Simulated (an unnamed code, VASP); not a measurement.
Cs in VASP and in the unnamed code

INCAR

```
ALGO = Normal
EDIFF = 1E-7
EDIFFG = -0.04
ENCUT = 600
GGA = PE
IBRION = 2
ISIF = 3
ISMEAR = 0
LASPH = T
LCHARG = F
LREAL = F
LWAVE = F
NELM = 60
NSW = 90
PREC = Accurate
SIGMA = 0.1
```

Contents of KPOINTS:

```
k-points
0
Gamma
  3 3 4
```

File POSCAR:

```
Cs
1.0
    7.4050627100      0.0000000000      0.0000000000
   -3.7025313500      6.4129724200      0.0000000000
    0.0000000000      0.0000000000      5.8401669000
Cs
2
Direct
    0.3333333300      0.6666666700      0.0000000000
    0.6666666700      0.3333333300      0.0000000000
```

Input for the unnamed code:

```yaml
crystal:
  lattice:
    - [7.40506271, 0.0, 0.0]
    - [-3.70253135, 6.41297242, 0.0]
    - [0.0, 0.0, 5.8401669]
  atoms:
    - { symbol: Cs, position: [0.33333333, 0.66666667, 0.0] }
    - { symbol: Cs, position: [0.66666667, 0.33333333, 0.0] }
basis:
  ecutwfc: 420
kpoints:
  mp_grid: { grid: [3, 3, 4] }
hamiltonian:
  xc: pbe
scf:
  occupations: { method: gaussian, width: 0.1 }
  lower_state_search: "off"
output:
  forces: true
  stress: true
  eigenvalues: true
relax:
  adjacent_minimum: "off"
  f_tol: 0.04
  max_steps: 70
  cell: { stress_tol: 0.4 }
```

Alike in both runs: task relaxation of cell and atoms; functional PBE; k mesh 3 × 3 × 4; occupations gaussian, width 0.1 eV; no spin polarisation.

|  | VASP | unnamed code |
| --- | --- | --- |
| version | VASP 6.6.1 | unnamed code |
| potentials or method | VASP PAW PBE potentials, release 64 (Cs_sv), cutoff 600 eV | scalar-relativistic, plane waves, PAW |
| valence electrons in the cell | 18 | 18 |

The unnamed code gave:

| Item | Value |
| --- | --- |
| gap on the k mesh at the Fermi level, each at its own relaxed structure (eV) | none |
| relaxed volume (Å³/atom) | 156.76 |
| relaxed cell length with the largest relative difference (Å) | 8.554 |

Problem. What did VASP give for the same quantities?

Solution. gap on the k mesh at the Fermi level, each at its own relaxed structure (eV): none; relaxed volume (Å³/atom): 179.48; relaxed cell length with the largest relative difference (Å): 9.121.

A gap of «none» marks a metal or a gap that the smearing closes. One of these differences is far larger than is usual between the two programs; its cause wasn't traced.

Neither program's run includes spin-orbit coupling. Noted on VASP's run: the volume moved by over 15 %.

Cost of the runs:

- unnamed code: 14 s of wall time on 1 thread of an Intel Xeon at 2.7 GHz, started by `dft run input.yaml --threads 1 --pin off --max-ram 2560MiB --backend cpu --events-out ev --progress --plain --runs-dir out`.

Each run was timed once on a shared host, so it is rough. The unnamed code's time covers its whole relaxation, of 6 steps. The unnamed code was a development build.
